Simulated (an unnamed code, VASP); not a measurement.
**Na in VASP and in the unnamed code**

The input INCAR:

```
PREC = Accurate
ENCUT = 520
EDIFF = 1E-7
ISMEAR = 0
SIGMA = 0.1
LREAL = False
LASPH = True
NELM = 80
ALGO = Fast
ISIF = 2
LWAVE = False
LCHARG = False
GGA = PS
NBANDS = 22
```

Contents of KPOINTS:

```
regular mesh
0
Gamma
  6 6 2
```

File POSCAR:

```
Na
1.0
    3.1474965357      0.0000000000      0.0000000000
   -1.5737482678      2.7258119583      0.0000000000
    0.0000000000      0.0000000000     10.2796675700
Na
4
Direct
    0.0000000000      0.0000000000      0.0000000000
    0.0000000000      0.0000000000      0.5000000000
    0.3333333333      0.6666666667      0.2500000000
    0.6666666667      0.3333333333      0.7500000000
```

Input for the unnamed code:

```yaml
crystal:
  lattice:
    - [3.1474965357, 0.0, 0.0]
    - [-1.5737482678, 2.7258119583, 0.0]
    - [0.0, 0.0, 10.27966757]
  atoms:
    - { symbol: Na, position: [0.0, 0.0, 0.0] }
    - { symbol: Na, position: [0.0, 0.0, 0.5] }
    - { symbol: Na, position: [0.3333333333, 0.6666666667, 0.25] }
    - { symbol: Na, position: [0.6666666667, 0.3333333333, 0.75] }
basis:
  ecutwfc: 420
kpoints:
  mp_grid: { grid: [6, 6, 2] }
hamiltonian:
  xc: pbesol
scf:
  occupations: { method: gaussian, width: 0.1 }
output:
  forces: true
  stress: true
  eigenvalues: true
```

Alike in both runs: task single point; functional PBEsol; k mesh 6 × 6 × 2; occupations gaussian, width 0.1 eV; no spin polarisation.

|  | VASP | unnamed code |
| --- | --- | --- |
| version | VASP 6.6.1 | unnamed code |
| potentials or method | VASP PAW PBE potentials, release 64 (Na_pv) | scalar-relativistic, plane waves, PAW |
| plane-wave cutoff (eV) | 520 | 420 |
| valence electrons in the cell | 28 | 36 |

```csv
,VASP,unnamed code,unnamed code less VASP
gap on the k mesh at the Fermi level (eV),none,none,-
pressure (GPa),9.9,9.9,-0.03
"traceless stress, the component that is largest in VASP (GPa)",-1.19,-1.19,+0.001
```

VASP's potentials were made for PBE, not for PBEsol. A gap of «none» marks a metal or a gap that the smearing closes. VASP's potentials hold 28 valence electrons a cell and the unnamed code's 36, so a difference there can come from the potentials and not from the codes.

The k mesh is coarse, so the values compare programs but aren't converged.

Time and hardware:

|  | VASP | unnamed code |
| --- | --- | --- |
| wall time | not given | 1.1 s |
| run on | 1 core | 1 thread |
| processor | Intel Xeon 6975P-C (Granite Rapids) | Arm Neoverse V2 |
| launch command | `mpirun -np 1 vasp_std > vasp.out` | `dft run input.yaml --threads 1 --pin off --max-ram 2560MiB --backend cpu --events-out ev --progress --plain --runs-dir out` |

Each time is that of a single run on a shared host, so it is rough. A time includes anything else that the run computed. The unnamed code was a development build.
